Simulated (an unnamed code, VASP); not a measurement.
# N in VASP and in the unnamed code

```
N
1.0
     4.36711    0.00000    0.00000
    -2.18355    3.78202    0.00000
     0.00000    0.00000    7.57032
N
4
Direct
  0.33333 0.66667 0.32266
  0.33333 0.66667 0.17734
  0.66667 0.33333 0.82266
  0.66667 0.33333 0.67734
```

Alike in both runs: task single point; functional PBEsol; k mesh 6 × 6 × 4; occupations gaussian, width 0.02 eV; no spin polarisation.

```csv
,VASP,unnamed code
version,VASP 6.6.1,unnamed code
potentials or method,"VASP PAW PBE potentials, release 64 (N)","scalar-relativistic, plane waves, PAW"
plane-wave cutoff (eV),520,420
valence electrons in the cell,20,20
```

```csv
,VASP,unnamed code,unnamed code less VASP
gap on the k mesh at the Fermi level (eV),7.42,7.46,+0.046
least direct gap on the mesh (eV),7.58,7.62,+0.045
pressure (GPa),1.6,0.0,-1.58
"traceless stress, the component that is largest in VASP (GPa)",3.42,-0.03,-3.454
rms of the force components (eV/Å),1.079,0.000,-1.0787
```

VASP's potentials were made for PBE, not for PBEsol. Atom by atom the forces differ by 1.079 eV/Å (rms over components).

Noted on VASP's run: the standard files for N, O and F lose accuracy on very short bonds.

Time and hardware:

- unnamed code: 5.7 s of wall time on 1 thread of an Arm Neoverse V1, started by `dft run input.yaml --threads 1 --pin off --max-ram 2560MiB --backend cpu --events-out ev --progress --plain --runs-dir out`.

Each time is that of a single run on a shared host, so it is rough. A run may also have computed things that aren't shown. The unnamed code was a development build.
